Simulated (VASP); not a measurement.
Te:

```
Te
1.0
     4.47101    0.00000    0.00000
    -2.23550    3.87200    0.00000
     0.00000    0.00000    5.94899
Te
3
Direct
  0.26420 0.00000 0.33333
  0.00000 0.26420 0.66667
  0.73580 0.73580 0.00000
```

Base run:

- Program: VASP 6.6.1
- Functional: PBE
- Potentials or basis: VASP PAW PBE potentials, release 64 (Te)
- Cutoff: 500 eV
- k mesh: 6 × 6 × 4
- Occupations: gaussian, width 0.01 eV
- Spin: no spin polarisation

Its results: band gap on the k mesh 0.16 eV; pressure 1.4 GPa.

Question: The run is repeated on the same cell with these changes: functional from PBE to r2SCAN; cutoff from 500 eV to 550 eV. What comes out?

Answer: Band gap on the k mesh 0.33 eV; pressure 0.9 GPa.

Caveats: spin-orbit coupling is left out, which moves the levels of the heavy elements; the PAW data sets were made with another functional, which shifts forces and pressure a little (at least some runs).

A k mesh can miss the band edges.

Wall-clock times with 3 atoms in the input: PBE single point, 26 s; r2SCAN single point, 2.2 min. They ran on one MPI rank of Intel Xeon Platinum 8488C (Sapphire Rapids). Launch command: `mpirun -np 1 vasp_std > vasp.out`. This isn't a like-for-like benchmark. The hosts were shared, so the times are rough.
